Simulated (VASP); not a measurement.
Runs of VASP 6.6.1 on HgTe. The structure is that of space group P3_121 (No. 152), or close to it. The cells are those of the table. 

| level | potentials or basis | cell | k mesh | smearing | gap on the mesh (eV) | pressure (GPa) | largest force (eV/Å) |
| --- | --- | --- | --- | --- | --- | --- | --- |
| PBEsol | VASP PAW PBE potentials, release 64 (Hg, Te) | a = 4.560, b = 4.560, c = 10.210 Å, angles 90.0, 90.0, 120.0°, 6 atoms | 7 × 7 × 3 | fermi-dirac 0.05 eV | 0.72 | 1.3 | 0.48 |
| LDA | VASP PAW LDA potentials, release 64 (Hg, Te) | a = 4.655, b = 4.655, c = 10.423 Å, angles 90.0, 90.0, 120.0°, 6 atoms | 6 × 6 × 4 | gaussian 0.01 eV | 0.56 | -2.9 | 0.05 |
| PBEsol | VASP PAW PBE potentials, release 64 (Hg, Te) | a = 4.624, b = 4.624, c = 10.353 Å, angles 90.0, 90.0, 120.0°, 6 atoms | 7 × 7 × 3 | fermi-dirac 0.05 eV | (b) | -0.7 | 0.17 |
| PBEsol | VASP PAW PBE potentials, release 64 (Hg, Te) | a = 4.717, b = 4.717, c = 10.560 Å, angles 90.0, 90.0, 120.0°, 6 atoms | 7 × 7 × 3 | fermi-dirac 0.05 eV | 0.56 | -2.9 | (c) |
| r2SCAN | VASP PAW PBE potentials, release 64 (Hg, Te) | a = 4.655, b = 4.655, c = 10.423 Å, angles 90.0, 90.0, 120.0°, 6 atoms | 7 × 7 × 3 | fermi-dirac 0.05 eV | 0.87 | 0.0 | 0.01 |
| PBEsol | VASP PAW PBE potentials, release 64 (Hg, Te) | a = 4.747, b = 4.747, c = 10.628 Å, angles 90.0, 90.0, 120.0°, 6 atoms | 7 × 7 × 3 | fermi-dirac 0.05 eV | (a) | -3.5 | 0.32 |
| PBEsol | VASP PAW PBE potentials, release 64 (Hg, Te) | a = 4.593, b = 4.593, c = 10.282 Å, angles 90.0, 90.0, 120.0°, 6 atoms | 7 × 7 × 3 | fermi-dirac 0.05 eV | 0.69 | (d) | 0.32 |
| PBEsol | VASP PAW PBE potentials, release 64 (Hg, Te) | a = 4.686, b = 4.686, c = 10.492 Å, angles 90.0, 90.0, 120.0°, 6 atoms | 7 × 7 × 3 | fermi-dirac 0.05 eV | 0.59 | -2.3 | 0.10 |

Alike in all rows: task single point; no spin polarisation; cutoff (eV) 520.

Problem. Estimate the missing entries.

Solution. (a) 0.54; (b) 0.65; (c) 0.21; (d) 0.2.

Caveats: spin-orbit coupling is left out, which moves the levels of the heavy elements; the PAW data sets were made with another functional, which shifts forces and pressure a little (some runs).

A k mesh can miss the band edges, and the runs leave out spin-orbit coupling on Hg, Te.

Wall time of the runs with 6 atoms in the input: LDA single point, 80 s on one MPI rank of Intel Xeon 6975P-C (Granite Rapids); PBEsol single point (6 runs), 4.1 to 5.3 min each on one MPI rank of AMD EPYC 7R13; r2SCAN single point, 5.1 min on one MPI rank of AMD EPYC 9R45 (Zen 5). Launch command: `mpirun -np 1 vasp_std > vasp.out`. Each time covers all that its run computed. The hosts were shared, so the times are rough.
